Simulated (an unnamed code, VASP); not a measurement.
**Al in VASP and in the unnamed code**

The input INCAR:

```
SYSTEM = Al
  PREC = Accurate
  ENCUT = 400
  EDIFF = 1E-6
  ISMEAR = 1
  SIGMA = 0.1
  LREAL = .False.
  LASPH = .True.
  NELM = 120
  ALGO = Normal
  ISIF = 2
  LWAVE = .False.
  LCHARG = .False.
  LDIPOL = .True.
  IDIPOL = 3
  DIPOL = 0.5 0.5 0.655
  GGA = PE
  IVDW = 12
  NBANDS = 30
  GGA_COMPAT = .False.
  NELMDL = -8
```

File KPOINTS:

```
regular mesh
0
Gamma
  9 9 1
  0 0 0
```

File POSCAR:

```
Al
1.0
    4.8111003134      0.0000000000      0.0000000000
   -2.4055501567      4.1665350613      0.0000000000
    0.0000000000      0.0000000000     28.4975475017
Al
12
Direct
    0.4944361302      0.5401028804      0.5373933896
    0.8182402211      0.2056347043      0.5280209338
    0.1244968684      0.8606007315      0.5161252445
    0.8424228703      0.5410934488      0.6113353190
    0.1638290211      0.2009268027      0.6148689508
    0.4992944216      0.8780607771      0.6127053043
    0.1727825808      0.5490004544      0.6976377291
    0.5072638764      0.2149671511      0.6976858191
    0.8379533961      0.8795659230      0.6980914140
    0.5014030004      0.5429129275      0.7822958582
    0.8358220419      0.2103037076      0.7823469324
    0.1689358910      0.8774576905      0.7825087935
```

Input for the unnamed code:

```yaml
crystal:
  lattice:
    - [4.8111003134, 0.0, 0.0]
    - [-2.4055501567, 4.1665350613, 0.0]
    - [0.0, 0.0, 28.4975475017]
  atoms:
    - { symbol: Al, position: [0.4944361302, 0.5401028804, 0.5373933896] }
    - { symbol: Al, position: [0.8182402211, 0.2056347043, 0.5280209338] }
    - { symbol: Al, position: [0.1244968684, 0.8606007315, 0.5161252445] }
    - { symbol: Al, position: [0.8424228703, 0.5410934488, 0.611335319] }
    - { symbol: Al, position: [0.1638290211, 0.2009268027, 0.6148689508] }
    - { symbol: Al, position: [0.4992944216, 0.8780607771, 0.6127053043] }
    - { symbol: Al, position: [0.1727825808, 0.5490004544, 0.6976377291] }
    - { symbol: Al, position: [0.5072638764, 0.2149671511, 0.6976858191] }
    - { symbol: Al, position: [0.8379533961, 0.879565923, 0.698091414] }
    - { symbol: Al, position: [0.5014030004, 0.5429129275, 0.7822958582] }
    - { symbol: Al, position: [0.8358220419, 0.2103037076, 0.7823469324] }
    - { symbol: Al, position: [0.168935891, 0.8774576905, 0.7825087935] }
basis:
  ecutwfc: 420
kpoints:
  mp_grid: { grid: [9, 9, 1] }
hamiltonian:
  xc: pbe
  dispersion: d3bj
  pseudopotentials: { kind: paw, paw: { folder: soft_1 } }
scf:
  occupations: { method: methfessel_paxton, width: 0.1 }
  n_extra_bands: 10
  max_iter: 160
output:
  forces: true
  eigenvalues: true
efield:
  axis: 3
  dipole_correction: true
```

Alike in both runs: task single point; functional PBE; dispersion D3(BJ); k mesh 9 × 9 × 1; occupations methfessel-paxton of order 1, width 0.1 eV; no spin polarisation.

|  | VASP | unnamed code |
| --- | --- | --- |
| version | VASP 6.6.1 | unnamed code |
| potentials or method | VASP PAW PBE potentials, release 64 (Al) | scalar-relativistic, plane waves, PAW |
| plane-wave cutoff (eV) | 400 | 420 |
| valence electrons in the cell | 36 | 36 |

```csv
,VASP,unnamed code,unnamed code less VASP
gap on the k mesh at the Fermi level (eV),none,none,-
rms of the force components (eV/Å),0.189,0.189,+0.0001
```

Atom by atom the forces differ by 0.000 eV/Å (rms over components). A gap of «none» marks a metal or a gap that the smearing closes.

Cost of the runs:

|  | VASP | unnamed code |
| --- | --- | --- |
| wall time | not given | 4.5 s |
| run on | 1 core | 2 threads |
| processor | virtual AMD Turin | AMD EPYC 7R13 (Zen 3) |
| GPUs | none | 1 NVIDIA H100 GPU |
| launch command | `mpirun -np 1 vasp_std > vasp.out` | not recorded |

Each time is that of a single run on a host shared with other jobs, which can slow it. A time includes anything else that the run computed. The unnamed code was a development build. These times show the scale of the cost.
